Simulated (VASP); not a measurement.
# NbAs (I4_1md) in VASP: single point with PBEsol

Aim: the single point of NbAs with PBEsol.

Program: VASP 6.6.1. These are calculated values, not measurements. Logs are shortened: lines on timing, memory, paths and dates and some standing lists are left out, and cuts for length are marked.

**1. The cell of the first run**

It takes space group I4_1md (No. 109, tetragonal). The conventional cell has a = 3.439 Å, b = 3.439 Å, c = 11.593 Å, α = 90.00°, β = 90.00°, γ = 90.00°. Within 3.5 Å of Nb (site symmetry 2mm) lie 6 As at 2.60 to 2.61 Å and 8 Nb at 3.37 to 3.44 Å. As (site symmetry 2mm) has 6 Nb at 2.60 to 2.61 Å and 8 As at 3.37 to 3.44 Å within 3.5 Å.

**2. Single point, PBEsol**

File INCAR:

```
ALGO = Normal ; EDIFF = 1E-6
ENCUT = 520 ; GGA = PS
ISIF = 2 ; ISMEAR = 0
LASPH = T ; LCHARG = T
LELF = T ; LREAL = F
LVHAR = T ; LWAVE = F
NBANDS = 26 ; NELM = 60
PREC = Accurate ; SIGMA = 0.1
```

File KPOINTS:

```
k-points
0
Gamma
  18 18 18
```

File POSCAR:

```
NbAs
1.0
   -1.7196475497      1.7196475497      5.7966438295
    1.7196475497     -1.7196475497      5.7966438295
    1.7196475497      1.7196475497     -5.7966438295
Nb As
2 2
Direct
    0.5005580047      1.0005580047      0.5000000000
    0.7505580047      0.7505580047      0.0000000000
    0.0820414153      0.5820414153      0.5000000000
    0.3320414153      0.3320414153      0.0000000000
```

Potentials or basis: VASP PAW PBE potentials, release 64 (Nb_sv, As).

The run is started by

```sh
$ cat potpaw_PBE.64/Nb_sv/POTCAR potpaw_PBE.64/As/POTCAR > POTCAR
$ mpirun -np 1 vasp_std > vasp.out
```

OUTCAR:

```text
EDIFF = 1E-6
   ENCUT = 520
   GGA = PS
   ISIF = 2
   ISMEAR = 0
   LASPH = T
   LREAL = F
   NELM = 60
   PREC = Accurate

 ion  position               nearest neighbor table
   1  0.501  0.001  0.500-   4 2.60   4 2.60   3 2.61   3 2.61   3 2.61   3 2.61
   2  0.751  0.751  0.000-   3 2.60   3 2.60   4 2.61   4 2.61   4 2.61   4 2.61
   3  0.082  0.582  0.500-   2 2.60   2 2.60   1 2.61   1 2.61   1 2.61   1 2.61
   4  0.332  0.332  0.000-   1 2.60   1 2.60   2 2.61   2 2.61   2 2.61   2 2.61

  LATTYP: Found a body centered tetragonal cell.
 ALAT       =     3.4392950994
 C/A-ratio  =     3.3708324886

  Lattice vectors:

 A1 = (  -1.7196475497,   1.7196475497,   5.7966438295)
 A2 = (   1.7196475497,  -1.7196475497,   5.7966438295)
 A3 = (   1.7196475497,   1.7196475497,  -5.7966438295)

Analysis of symmetry for initial positions (statically):
=====================================================================
 Subroutine PRICEL returns:
 Original cell was already a primitive cell.

 Routine SETGRP: Setting up the symmetry group for a
 body centered tetragonal supercell.

 Subroutine GETGRP returns: Found  8 space group operations
 (whereof  4 operations were pure point group operations)
 out of a pool of 16 trial point group operations.

The static configuration has the point symmetry C_2v.
 The point group associated with its full space group is C_4v.

Analysis of symmetry for dynamics (positions and initial velocities):
=====================================================================
 Subroutine PRICEL returns:
 Original cell was already a primitive cell.

 Routine SETGRP: Setting up the symmetry group for a
 body centered tetragonal supercell.

 Subroutine GETGRP returns: Found  8 space group operations
 (whereof  4 operations were pure point group operations)
 out of a pool of 16 trial point group operations.

The dynamic configuration has the point symmetry C_2v.
 The point group associated with its full space group is C_4v.

 Subroutine INISYM returns: Found  8 space group operations
 (whereof  4 operations are pure point group operations),
 and found     1 'primitive' translations

----------------------------------------------------------------------------------------

[... 92 lines left out ...]
   LSORBIT =      F    spin-orbit coupling
   LASPH  =      T    aspherical Exc in radial PAW
   ENCUT  =  520.0 eV  38.22 Ry    6.18 a.u.  11.69 11.69 11.69*2*pi/ulx,y,z
   NELM   =     60;   NELMIN=  2; NELMDL= -5     # of ELM steps
   EDIFF  = 0.1E-05   stopping-criterion for ELM
   LREAL  =      F    real-space projection
   EDIFFG = 0.1E-04   stopping-criterion for IOM
   NSW    =      0    number of steps for IOM
   IBRION =     -1    ionic relax: 0-MD 1-quasi-New 2-CG
   NFREE  =      0    steps in history (QN), initial steepest desc. (CG)
   ISIF   =      2    stress and relaxation
   ISYM   =      2    0-nonsym 1-usesym 2-fastsym
   POTIM  = 0.5000    time-step for ionic-motion
   TEBEG  =    0.0;   TEEND  =   0.0 temperature during run
   PSTRESS=    0.0 pullay stress
   NELECT =      36.0000    total number of electrons
   NUPDOWN=      -1.0000    fix difference up-down
   EMIN   =  10.00;   EMAX   =-10.00  energy-range for DOS
   EFERMI =   0.00;   METHOD = LEGACY
   ISMEAR =     0;   SIGMA  =   0.10  broadening in eV -4-tet -1-fermi 0-gaus
   EFERMI_NEDOS =   21; number of points for ismear=-14 and -15
   IALGO  =     38    algorithm
   IMIX   =      4    mixing-type and parameters
     AMIX     =   0.40;   BMIX     =  1.00
     AMIX_MAG =   1.60;   BMIX_MAG =  1.00
  volume/ion in A,a.u.               =      17.14       115.68
  Fermi-wavevector in a.u.,A,eV,Ry     =   1.320699  2.495759 23.731904  1.744246
  Thomas-Fermi vector in A             =   2.450506
   LORBIT       =      0    0 simple, 1 ext, 2 COOP (PROOUT), +10 PAW based schemes
   GGA     = PS    functional components
   LHFCALC =     F    Hartree Fock is set to
   AEXX    =    0.0000 exact exchange contribution
   IVDW    =     0    specifies the selected vdW correction
   LEPSILON=     F    determine dielectric tensor
   LRPA    =     F    only Hartree local field effects (RPA)
 non-spin polarized calculation
 Gauss-broadening in eV      SIGMA  =   0.10
  energy-cutoff  :      520.00
  volume of cell :       68.57
 maximum number of plane-waves:      1864
   NGX = 23   NGY = 23   NGZ = 23

 number of electron      35.9999999 magnetization

 Free energy of the ion-electron system (eV)
  ---------------------------------------------------
  ext. energy  EPLUGINS =         0.00000000
  ---------------------------------------------------
  free energy    TOTEN  =       -35.12703169 eV

  energy without entropy =      -35.12463585  energy(sigma->0) =      -35.12583377

 E-fermi :   9.6977     XC(G=0): -12.0353

 val. band max:        9.6948095322   @ k =  -0.1111   0.3889   0.1111
 cond. band min:       9.7003900601   @ k =  -0.0556   0.5000   0.0556
 fundamental gap:      0.0055805278
 Fermi energy:         9.6977121469

 k-point     1 :       0.0000    0.0000    0.0000
  band No.  band energies     occupation
      1     -45.2904      2.00000
      2     -45.2589      2.00000
      3     -21.5513      2.00000
      4     -21.4336      2.00000
      5     -21.4336      2.00000
      6     -21.2768      2.00000
[... 685 lines left out ...]
     25      14.3345      0.00000
     26      15.0277      0.00000

 [... further k-points ...]

------------------------ aborting loop because EDIFF is reached ----------------------------------------

  FORCE on cell =-STRESS in cart. coord.  units (eV):
  Direction    XX          YY          ZZ          XY          YZ          ZX
  --------------------------------------------------------------------------------------
  -------------------------------------------------------------------------------------
  Total        0.0815269      0.0815269      0.0402175      0.0000000      0.0000000      0.0000000
  in kB        1.9050055      1.9050055      0.9397444      0.0000000      0.0000000      0.0000000
  external PRESSURE =       1.5832518 kB  Pullay stress =       0.0000000 kB

 VOLUME and BASIS-vectors are now :
 -----------------------------------------------------------------------------
  energy-cutoff  :      520.00
  volume of cell :       68.57
      direct lattice vectors                 reciprocal lattice vectors
    -1.719647550  1.719647550  5.796643829     0.000000000  0.290757254  0.086256809
     1.719647550 -1.719647550  5.796643829     0.290757254  0.000000000  0.086256809
     1.719647550  1.719647550 -5.796643829     0.290757254  0.290757254  0.000000000

 POSITION                                       TOTAL-FORCE (eV/Angst)
 -----------------------------------------------------------------------------------
      0.00000      1.71965      0.00647        -0.000000      0.000000      0.000286
      0.00000      0.00000      8.70143         0.000000     -0.000000      0.000286
      1.71965     -0.00000      0.95113         0.000000     -0.000000     -0.000286
      0.00000      0.00000      3.84945        -0.000000      0.000000     -0.000286
 -----------------------------------------------------------------------------------
    total drift:                               -0.000000     -0.000000      0.000171

  FREE ENERGIE OF THE ION-ELECTRON SYSTEM (eV)
  ---------------------------------------------------
  free  energy   TOTEN  =       -35.1270316901 eV

  energy  without entropy=      -35.1246358500  energy(sigma->0) =      -35.12583377
```

It took 32 min on 1 thread of Intel Xeon Platinum 8175M at 2.50GHz (Skylake/Cascade Lake), shared host; peak memory 0.9 GiB.

Results:

```yaml
Free_energy: -35.1270 eV
Pressure: 0.2 GPa
Band_gap_on_the_k_mesh: zero (bands 18 and 19 overlap by 0.04 eV)
```

Stress tensor (GPa, compression positive):
```
0.19 0.00 0.00
0.00 0.19 0.00
0.00 0.00 0.09
```

Caveat: the PAW data sets were made with another functional, which shifts forces and pressure a little.
